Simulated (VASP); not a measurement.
## CrSeS: single point with r2SCAN

CrSeS, a slab with vacuum:

```
Cr S Se
1.0
     3.12455    0.00000    0.00000
    -1.56227    2.70594    0.00000
     0.00000    0.00000   30.25767
Cr S Se
1 1 1
Direct
  0.33333 0.66667 0.29941
  0.66667 0.33333 0.34617
  0.66667 0.33333 0.24676
```

* Program: VASP 6.6.1
* Task: single point
* Functional: r2SCAN
* Potentials or basis: VASP PAW PBE potentials, release 64 (Cr_pv, S, Se)
* Cutoff: 440 eV
* k mesh: 12 × 12 × 1
* Occupations: gaussian, width 0.01 eV
* Spin: no spin polarisation
* Dipole correction: yes
* Further INCAR settings: ALGO = Normal; EDIFF = 1e-06; NBANDS = 19

```
Largest force          : 0.027 eV/Å
Band gap on the k mesh : 0.82 eV (least direct gap 0.86 eV)
```

Forces on the atoms (eV/Å):
```
Cr   0.000  0.000  0.027
S    0.000  0.000 -0.018
Se   0.000  0.000 -0.009
```

Levels at points of the mesh, in eV from the valence-band top:
| k point | band 9 | band 10 | band 11 | band 12 | band 13 | band 14 | band 15 | band 16 |
| --- | --- | --- | --- | --- | --- | --- | --- | --- |
| (0.00, 0.00, 0.00) | -2.06 | -1.06 | -1.06 | 0.00 | 2.81 | 2.81 | 3.21 | 3.21 |
| (0.50, 0.00, 0.00) | -2.71 | -1.75 | -0.98 | -0.68 | 1.12 | 1.39 | 3.18 | 3.42 |

It took 4.6 min on 1 thread of Intel(R) Xeon(R) 6975P-C (Granite Rapids), with other jobs on the host, peak memory 0.43 GiB.

Caveat: the PAW data sets were made with another functional, which shifts forces and pressure a little. Spin polarisation is off, so any magnetic state and its effect on volume and gap are missing.
